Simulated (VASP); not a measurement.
# MgTe (P6_3mc) in VASP: relaxation of cell and atoms with r2SCAN

Aim: the relaxation of cell and atoms of MgTe with r2SCAN.

Program: VASP 6.6.1. These are calculated values, not measurements. Logs are shortened: lines on timing, memory, paths and dates and some standing lists are left out, and cuts for length are marked.

## 1. The cell of the first run

Symmetry: P6_3mc, No. 186, hexagonal system. The conventional cell has a = 4.607 Å, b = 4.607 Å, c = 15.014 Å, α = 90.00°, β = 90.00°, γ = 120.00°. Within 3.7 Å of Mg (site symmetry 3m) lie 4 Te at 2.82 Å. Mg (site symmetry 3m) has 4 Te at 2.82 Å within 3.7 Å. Te (site symmetry 3m) has 4 Mg at 2.82 Å within 3.7 Å. Within 3.7 Å of Te (site symmetry 3m) lie 4 Mg at 2.82 Å.

## 2. Relaxation of cell and atoms, r2SCAN

POSCAR reads:

```
MgTe
1.0
    4.6067021500      0.0000000000      0.0000000000
   -2.3033510750      3.9895210896      0.0000000000
    0.0000000000      0.0000000000     15.0138893010
Mg Te
4 4
Direct
    0.0000000000      0.0000000000     -0.0004098341
    0.3333333333      0.6666666667      0.2500195272
    0.0000000000      0.0000000000      0.4995901659
    0.6666666667      0.3333333333      0.7500195272
    0.0000000000      0.0000000000      0.1875010159
    0.3333333333      0.6666666667      0.4378892911
    0.0000000000      0.0000000000      0.6875010159
    0.6666666667      0.3333333333      0.9378892911
```

INCAR.step1 reads:

```
ALGO = Normal
EDIFF = 1E-5
EDIFFG = -0.005
ENCUT = 660
GGA = PE
GGA_COMPAT = F
IBRION = 2
ISIF = 3
ISMEAR = -1
LASPH = T
LCHARG = F
LREAL = F
LWAVE = T
NELM = 120
NELMIN = 4
NSW = 100
PREC = Accurate
SIGMA = 0.02
```

INCAR.step2 reads:

```
ALGO = Normal
EDIFF = 1E-7
EDIFFG = -0.005
ENCUT = 660
GGA_COMPAT = F
IBRION = 2
ISIF = 3
ISMEAR = -1
ISTART = 1
LASPH = T
LCHARG = F
LMIXTAU = T
LREAL = F
LWAVE = F
METAGGA = R2SCAN
NELM = 120
NELMIN = 4
NSW = 80
PREC = Accurate
SIGMA = 0.02
```

KPOINTS reads:

```
k-points
0
Gamma
  6 6 2
```

Potentials or basis: VASP PAW PBE potentials, release 64 (Mg, Te).

Command:

```console
$ cat potpaw_PBE.64/Mg/POTCAR potpaw_PBE.64/Te/POTCAR > POTCAR
$ cp INCAR.step1 INCAR
$ mpirun -np 1 vasp_std > vasp.out
$ cp INCAR.step2 INCAR
$ mpirun -np 1 vasp_std > vasp.out
```

OUTCAR:

```text
EDIFF = 1E-7
   EDIFFG = -0.005
   ENCUT = 660
   IBRION = 2
   ISIF = 3
   ISMEAR = -1
   ISTART = 1
   LASPH = T
   LREAL = F
   METAGGA = R2SCAN
   NELM = 120
   NELMIN = 4
   NSW = 80
   PREC = Accurate

 ion  position               nearest neighbor table
   1  0.000  0.000  1.000-   8 2.82   8 2.82   8 2.82   5 2.82
   2  0.333  0.667  0.250-   5 2.82   5 2.82   5 2.82   6 2.82
   3  0.000  0.000  0.500-   6 2.82   6 2.82   6 2.82   7 2.82
   4  0.667  0.333  0.750-   7 2.82   7 2.82   7 2.82   8 2.82
   5  0.000  0.000  0.188-   2 2.82   2 2.82   2 2.82   1 2.82
   6  0.333  0.667  0.438-   3 2.82   3 2.82   3 2.82   2 2.82
   7  0.000  0.000  0.688-   4 2.82   4 2.82   4 2.82   3 2.82
   8  0.667  0.333  0.938-   1 2.82   1 2.82   1 2.82   4 2.82

  LATTYP: Found a hexagonal cell.
 ALAT       =     4.6067021500
 C/A-ratio  =     3.2591404463

  Lattice vectors:

 A1 = (   4.6067021500,   0.0000000000,   0.0000000000)
 A2 = (  -2.3033510750,   3.9895210896,   0.0000000000)
 A3 = (   0.0000000000,   0.0000000000,  15.0138893010)

Analysis of symmetry for initial positions (statically):
=====================================================================
 Subroutine PRICEL returns:
 Original cell was already a primitive cell.

 Routine SETGRP: Setting up the symmetry group for a
 hexagonal supercell.

 Subroutine GETGRP returns: Found 12 space group operations
 (whereof  6 operations were pure point group operations)
 out of a pool of 24 trial point group operations.

The static configuration has the point symmetry C_3v.
 The point group associated with its full space group is C_6v.

Analysis of symmetry for dynamics (positions and initial velocities):
=====================================================================
 Subroutine PRICEL returns:
 Original cell was already a primitive cell.

 Routine SETGRP: Setting up the symmetry group for a
 hexagonal supercell.

 Subroutine GETGRP returns: Found 12 space group operations
 (whereof  6 operations were pure point group operations)
 out of a pool of 24 trial point group operations.

The dynamic configuration has the point symmetry C_3v.
 The point group associated with its full space group is C_6v.

 Subroutine INISYM returns: Found 12 space group operations
 (whereof  6 operations are pure point group operations),
 and found     1 'primitive' translations

----------------------------------------------------------------------------------------

                                     Primitive cell

  volume of cell :     275.9333

  direct lattice vectors                    reciprocal lattice vectors
     4.606702150  0.000000000  0.000000000     0.217075028  0.125328326  0.000000000
    -2.303351075  3.989521090  0.000000000     0.000000000  0.250656652  0.000000000
     0.000000000  0.000000000 15.013889301     0.000000000  0.000000000  0.066604994

  length of vectors
     4.606702150  4.606702150 15.013889301     0.250656652  0.250656652  0.066604994

  position of ions in fractional coordinates (direct lattice)
     0.000000000  0.000000000  0.999590166
     0.333333333  0.666666667  0.250019527
     0.000000000  0.000000000  0.499590166
     0.666666667  0.333333333  0.750019527
     0.000000000  0.000000000  0.187501016
     0.333333333  0.666666667  0.437889291
     0.000000000  0.000000000  0.687501016
     0.666666667  0.333333333  0.937889291

  ion indices of the primitive-cell ions
   primitive index   ion index
                 1           1
                 2           2
                 3           3
                 4           4
                 5           5
                 6           6
                 7           7
                 8           8

----------------------------------------------------------------------------------------

 KPOINTS: k-points

Automatic generation of k-mesh.
 Grid dimensions read from file:
 generate k-points for:    6    6    2

 Generating k-lattice:

  Cartesian coordinates                     Fractional coordinates (reciprocal lattice)
     0.036179171  0.020888054  0.000000000     0.166666667  0.000000000  0.000000000
     0.000000000  0.041776109  0.000000000     0.000000000  0.166666667  0.000000000
     0.000000000  0.000000000  0.033302497     0.000000000  0.000000000  0.500000000

  Length of vectors
     0.041776109  0.041776109  0.033302497

  Shift w.r.t. Gamma in fractional coordinates (k-lattice)
     0.000000000  0.000000000  0.000000000

 Subroutine IBZKPT returns following result:
 ===========================================

 Found     14 irreducible k-points:

 Following reciprocal coordinates:
            Coordinates               Weight
  0.000000  0.000000  0.000000      1.000000
  0.166667  0.000000  0.000000      6.000000
  0.333333 -0.000000  0.000000      6.000000
  0.500000 -0.000000  0.000000      3.000000
  0.166667  0.166667  0.000000      6.000000
  0.333333  0.166667  0.000000     12.000000
  0.333333  0.333333  0.000000      2.000000
  0.000000  0.000000  0.500000      1.000000
  0.166667  0.000000  0.500000      6.000000
  0.333333 -0.000000  0.500000      6.000000
  0.500000 -0.000000  0.500000      3.000000
  0.166667  0.166667  0.500000      6.000000
  0.333333  0.166667  0.500000     12.000000
  0.333333  0.333333  0.500000      2.000000
   k-points           NKPTS =     14   k-points in BZ     NKDIM =     14   number of bands    NBANDS=     21
   number of dos      NEDOS =    301   number of ions     NIONS =      8
   total plane-waves  NPLWV = 201600
   dimension x,y,z NGX =    40 NGY =   40 NGZ =  126
   dimension x,y,z NGXF=    80 NGYF=   80 NGZF=  252
   ions per type =               4   4
   NGX,Y,Z   is equivalent  to a cutoff of  14.44, 14.44, 13.95 a.u.
   NGXF,Y,Z  is equivalent  to a cutoff of  28.87, 28.87, 27.90 a.u.
 SYSTEM =  unknown system
   PREC   = accura    normal or accurate (medium, high low for compatibility)
   ISTART =      1    job   : 0-new  1-cont  2-samecut
   ICHARG =      0    charge: 1-file 2-atom 10-const
   ISPIN  =      1    spin polarized calculation?
   LNONCOLLINEAR =      F non collinear calculations
   LSORBIT =      F    spin-orbit coupling
   LASPH  =      T    aspherical Exc in radial PAW
   ENCUT  =  660.0 eV  48.51 Ry    6.96 a.u.   9.65  9.65 31.45*2*pi/ulx,y,z
   NELM   =    120;   NELMIN=  4; NELMDL=  0     # of ELM steps
   EDIFF  = 0.1E-06   stopping-criterion for ELM
   LREAL  =      F    real-space projection
   EDIFFG = -.5E-02   stopping-criterion for IOM
   NSW    =     80    number of steps for IOM
   IBRION =      2    ionic relax: 0-MD 1-quasi-New 2-CG
   NFREE  =      1    steps in history (QN), initial steepest desc. (CG)
   ISIF   =      3    stress and relaxation
   ISYM   =      2    0-nonsym 1-usesym 2-fastsym
   POTIM  = 0.5000    time-step for ionic-motion
   TEBEG  =    0.0;   TEEND  =   0.0 temperature during run
   PSTRESS=    0.0 pullay stress
   NELECT =      32.0000    total number of electrons
   NUPDOWN=      -1.0000    fix difference up-down
   EMIN   =  10.00;   EMAX   =-10.00  energy-range for DOS
   EFERMI =   0.00;   METHOD = LEGACY
   ISMEAR =    -1;   SIGMA  =   0.02  broadening in eV -4-tet -1-fermi 0-gaus
   EFERMI_NEDOS =   21; number of points for ismear=-14 and -15
   IALGO  =     38    algorithm
   IMIX   =      4    mixing-type and parameters
     AMIX     =   0.40;   BMIX     =  1.00
     AMIX_MAG =   1.60;   BMIX_MAG =  1.00
  volume/ion in A,a.u.               =      34.49       232.76
  Fermi-wavevector in a.u.,A,eV,Ry     =   0.798344  1.508652  8.671718  0.637353
  Thomas-Fermi vector in A             =   1.905237
   LORBIT       =      0    0 simple, 1 ext, 2 COOP (PROOUT), +10 PAW based schemes
   METAGGA = R2SCAN    functional components
   LHFCALC =     F    Hartree Fock is set to
   AEXX    =    0.0000 exact exchange contribution
   IVDW    =     0    specifies the selected vdW correction
   LEPSILON=     F    determine dielectric tensor
   LRPA    =     F    only Hartree local field effects (RPA)
 conjugate gradient relaxation of ions
 non-spin polarized calculation
  energy-cutoff  :      660.00
  volume of cell :      275.93
 maximum number of plane-waves:     10659
 NGX is ok and might be reduce to    40

--------------------------------------- Ionic step        1  -------------------------------------------

 number of electron      32.0000000 magnetization

 Free energy of the ion-electron system (eV)
  ---------------------------------------------------
  ext. energy  EPLUGINS =         0.00000000
  ---------------------------------------------------
  free energy    TOTEN  =      -126.70633420 eV

  energy without entropy =     -126.70633420  energy(sigma->0) =     -126.70633420

------------------------ aborting loop because EDIFF is reached ----------------------------------------

  FORCE on cell =-STRESS in cart. coord.  units (eV):
  Direction    XX          YY          ZZ          XY          YZ          ZX
  --------------------------------------------------------------------------------------
  -------------------------------------------------------------------------------------
  Total       -1.4256338     -1.4256338     -1.3866128      0.0000000     -0.0000000      0.0000000
  in kB       -8.2777913     -8.2777913     -8.0512197      0.0000000     -0.0000000      0.0000000
  external PRESSURE =      -8.2022674 kB  Pullay stress =       0.0000000 kB
[... 69 lines left out ...]
  energy  without entropy=     -126.7224156686  energy(sigma->0) =     -126.72241567

--------------------------------------- Ionic step        3  -------------------------------------------

 number of electron      32.0000000 magnetization

 Free energy of the ion-electron system (eV)
  ---------------------------------------------------
  ext. energy  EPLUGINS =         0.00000000
  ---------------------------------------------------
  free energy    TOTEN  =      -126.72267695 eV

  energy without entropy =     -126.72267695  energy(sigma->0) =     -126.72267695

 E-fermi :   2.0699     XC(G=0):  -8.1901

 val. band max:        1.6450767344   @ k =   0.0000   0.0000   0.0000
 cond. band min:       4.7704657866   @ k =   0.0000   0.0000   0.0000
 fundamental gap:      3.1253890522
 Fermi energy:         2.0698622547

 k-point     1 :       0.0000    0.0000    0.0000
  band No.  band energies     occupation
      1      -8.8722      2.00000
      2      -8.5863      2.00000
      3      -8.5823      2.00000
      4      -8.2414      2.00000
      5      -1.6132      2.00000
      6      -0.3274      2.00000
[... 360 lines left out ...]
  FREE ENERGIE OF THE ION-ELECTRON SYSTEM (eV)
  ---------------------------------------------------
  free  energy   TOTEN  =      -126.7226769514 eV

  energy  without entropy=     -126.7226769514  energy(sigma->0) =     -126.72267695

 reached required accuracy - stopping structural energy minimisation
```

Run time: 59 min. Hardware: 1 thread of Oxide Virtual Turin-like, shared host; peak memory 0.59 GiB.

What came out:

* Free energy: -126.7227 eV
* Relaxed volume: 33.72 Å³/atom
* Relaxed cell: a = 4.572 Å, b = 4.572 Å, c = 14.902 Å, α = 90.00°, β = 90.00°, γ = 120.00°
* Space group after relaxing (to 0.1 Å): P6_3mc (No. 186)
* Energy gained by relaxing: 2.0 meV/atom
* Ionic steps: 3
* Pressure after relaxing: 0.0 GPa
* Band gap on the k mesh: 3.13 eV

Forces on the atoms (eV/Å):
```
Mg   0.000  0.000  0.002
Mg   0.000  0.000  0.000
Mg   0.000  0.000  0.002
Mg   0.000  0.000  0.000
Te   0.000  0.000 -0.002
Te   0.000  0.000  0.000
Te   0.000  0.000 -0.002
Te   0.000  0.000  0.000
```

Step by step:
```
step  energy change (eV)  largest force (eV/Å)  pressure (GPa)  volume (Å³)
   1              0.0000                0.0027           -0.82       275.93
   2             -0.0161                0.0024            0.11       268.94
   3             -0.0163                0.0023            0.00       269.72
```

Final structure:
```yaml
crystal:
  lattice:
    - [4.57155, 0.00000, 0.00000]
    - [-2.28578, 3.95908, 0.00000]
    - [0.00000, 0.00000, 14.90246]
  atoms:
    - { symbol: Mg, position: [0.00000, 0.00000, 0.99960] }
    - { symbol: Mg, position: [0.33333, 0.66667, 0.25002] }
    - { symbol: Mg, position: [0.00000, 0.00000, 0.49960] }
    - { symbol: Mg, position: [0.66667, 0.33333, 0.75002] }
    - { symbol: Te, position: [0.00000, 0.00000, 0.18750] }
    - { symbol: Te, position: [0.33333, 0.66667, 0.43789] }
    - { symbol: Te, position: [0.00000, 0.00000, 0.68750] }
    - { symbol: Te, position: [0.66667, 0.33333, 0.93789] }
```

Caveat: the PAW data sets were made with another functional, which shifts forces and pressure a little; spin-orbit coupling is left out, which moves the levels of the heavy elements. A k mesh can miss the band edges.
